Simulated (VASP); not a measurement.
Wanted: the native input for a VASP 6.6.1 run.

| Property | Result |
| --- | --- |
| Task | single point |
| Functional | PBE |
| Potentials or basis | VASP PAW PBE potentials, release 64 (Na_pv, Ba_sv, V_sv, Co, O) |
| Cutoff | 600 eV |
| k mesh | 5 × 5 × 4 |
| Occupations | fermi-dirac, width 0.05 eV |
| Spin | collinear spin, ferrimagnetic start |
| Starting moments | [0.0, 0.0, 0.0, 2.0, 2.0, -3.0, 0.0, 0.0, 0.0, 0.0, 0.0, 0.0, 0.0, 0.0] μB |
| Dipole correction | no |
| Further INCAR settings | ALGO = Normal; EDIFF = 1e-06; NBANDS = 70 |

The structure of BaNa2V2CoO8 lies in POSCAR:

```
BaNa2V2CoO8
1.0
    5.5489000000      0.0000000000      0.0000000000
   -2.7744500000      4.8054883600      0.0000000000
    0.0000000000      0.0000000000      7.0741000000
Na Ba V Co O
2 1 2 1 8
Direct
    0.6666666700      0.3333333300      0.6659000000
    0.3333333300      0.6666666700      0.3341000000
    0.0000000000      0.0000000000      0.0000000000
    0.3333333300      0.6666666700      0.7642000000
    0.6666666700      0.3333333300      0.2358000000
    0.0000000000      0.0000000000      0.5000000000
    0.6666666700      0.3333333300      0.9981000000
    0.3333333300      0.6666666700      0.0019000000
    0.3380000000      0.1690000000      0.3193000000
    0.8310000000      0.1690000000      0.3193000000
    0.8310000000      0.6620000000      0.3193000000
    0.1690000000      0.3380000000      0.6807000000
    0.1690000000      0.8310000000      0.6807000000
    0.6620000000      0.8310000000      0.6807000000
```

One way to write it, as run:

INCAR

```
SYSTEM = BaNa2V2CoO8
PREC     = Accurate       ! precision mode
ENCUT    = 600            ! plane-wave cutoff, eV
EDIFF    = 1E-6           ! SCF threshold, eV
ISMEAR   = -1             ! smearing method
SIGMA    = 0.05           ! smearing width, eV
LREAL    = .FALSE.        ! projectors in reciprocal space
LASPH    = .TRUE.         ! aspherical terms in the spheres
NELM     = 200            ! most SCF steps
ALGO     = Normal         ! electronic algorithm
ISIF     = 2              ! what is computed and relaxed
LWAVE    = .FALSE.        ! write WAVECAR
LCHARG   = .FALSE.        ! write CHGCAR
ISPIN    = 2              ! spin polarisation
MAGMOM   = 0 0 0 2 2 -3 0 0 0 0 0 0 0 0 ! initial moments
LORBIT   = 11             ! projections on sites
LMAXMIX  = 4              ! l up to which the mixer works
GGA      = PE             ! functional
NBANDS   = 70             ! bands
GGA_COMPAT= .FALSE.      
KPAR     = 4
```

KPOINTS

```
Automatic mesh
0
G
  5 5 4
  0 0 0
```

Potentials or basis: VASP PAW PBE potentials, release 64 (Na_pv, Ba_sv, V_sv, Co, O).

Launch:

```console
$ cat potpaw_PBE.64/Na_pv/POTCAR potpaw_PBE.64/Ba_sv/POTCAR potpaw_PBE.64/V_sv/POTCAR potpaw_PBE.64/Co/POTCAR potpaw_PBE.64/O/POTCAR > POTCAR
$ mpirun -np 4 vasp_std > vasp.out
```

Results of the run:

```
Pressure                                              : 6.5 GPa
Largest force                                         : 1.828 eV/Å
Band gap on the k mesh                                : zero (filled and empty bands overlap)
Net moment                                            : -3.00 μB per cell
Site moments                                          : Na +0.00; Ba -0.00; V -0.05; Co -2.56; O +0.00, -0.05 (each value once) μB
Valence electrons inside the program's atomic spheres : Na 6.01; Ba 7.87; V 12.40; Co 7.77; O 5.00, 5.04 (each value once)
```

Caveat: the cell stands under pressure; spin-orbit coupling is left out, which moves the levels of the heavy elements; a cell with one magnetic atom can't hold antiferromagnetic order, which such compounds often take; semilocal functionals often make such compounds metallic where correlation or magnetic order opens a gap, which also shifts bond lengths; forces of over 1 eV/Å act on the atoms, so gaps and moduli don't describe the material at rest.

Wall time 6 min on 4 MPI ranks on Intel(R) Xeon(R) Platinum 8259CL CPU @ 2.50GHz (Skylake/Cascade Lake) (shared host), peak memory 0.76 GiB a rank.
